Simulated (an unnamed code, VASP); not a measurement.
# NaH: VASP beside the unnamed code

Contents of INCAR:

```
PREC     = Accurate       # precision mode
ENCUT    = 500            # plane-wave cutoff, eV
EDIFF    = 1E-6           # SCF threshold, eV
ISMEAR   = 0              # smearing method
SIGMA    = 0.1            # smearing width, eV
LREAL    = False          # projectors in reciprocal space
LASPH    = True           # aspherical terms in the spheres
NELM     = 120            # most SCF steps
ALGO     = Normal         # electronic algorithm
ISIF     = 2              # what is computed and relaxed
LWAVE    = False          # write WAVECAR
LCHARG   = False          # write CHGCAR
GGA      = CA             # functional
NBANDS   = 11             # bands
GGA_COMPAT= False
```

KPOINTS

```
regular mesh
0
Gamma
  9 9 9
```

The input POSCAR:

```
NaH
1.0
    3.4506810900      0.0000000000      0.0000000000
    1.7253405450      2.9883774843      0.0000000000
    1.7253405450      0.9961258281      2.8174693119
Na H
1 1
Direct
    0.0000000000      0.0000000000      0.0000000000
    0.5000000000      0.5000000000      0.5000000000
```

input.yaml

```yaml
crystal:
  lattice:
    - [3.45068109, 0.0, 0.0]
    - [1.725340545, 2.9883774843, 0.0]
    - [1.725340545, 0.9961258281, 2.8174693119]
  atoms:
    - { symbol: Na, position: [0.0, 0.0, 0.0] }
    - { symbol: H, position: [0.5, 0.5, 0.5] }
kpoints:
  mp_grid: { grid: [9, 9, 9] }
scf:
  occupations: { method: gaussian, width: 0.1 }
hamiltonian:
  xc: lda
  pseudopotentials: { kind: all_electron, lapw: { basis_error: 0.001 } }
output:
  forces: true
  stress: true
  eigenvalues: true
```

Alike in both runs: task single point; functional LDA; k mesh 9 × 9 × 9; occupations gaussian, width 0.1 eV; no spin polarisation.

|  | VASP | unnamed code |
| --- | --- | --- |
| version | VASP 6.6.1 | unnamed code |
| potentials or method | VASP PAW LDA potentials, release 64 (Na_pv, H), cutoff 500 eV | all-electron LAPW, scalar-relativistic |

VASP gave:

| Item | Value |
| --- | --- |
| gap on the k mesh at the Fermi level (eV) | 3.67 |
| least direct gap on the mesh (eV) | 4.41 |
| pressure (GPa) | -2.7 |

Estimate the unnamed code's values.

gap on the k mesh at the Fermi level (eV): 3.67; least direct gap on the mesh (eV): 4.41; pressure (GPa): -2.6.

LDA's correlation is that of Perdew and Zunger in VASP and of Perdew and Wang (1992) in the unnamed code. The unnamed code ran all-electron here, and VASP with PAW potentials.

Run times:

|  | VASP | unnamed code |
| --- | --- | --- |
| wall time | not given | 1 s |
| run on | 1 core | 1 thread |
| processor | AMD EPYC 7R13 (Zen 3) | Intel Xeon 6975P-C (Granite Rapids) |
| launch command | `mpirun -np 1 vasp_std > vasp.out` | `dft run input.yaml --threads 1 --pin off --max-ram 3072MiB --backend cpu --events-out ev --progress --plain --runs-dir out` |

Each run was timed once on a host shared with other jobs, which can slow it. A time includes anything else that the run computed. The unnamed code was a development build.
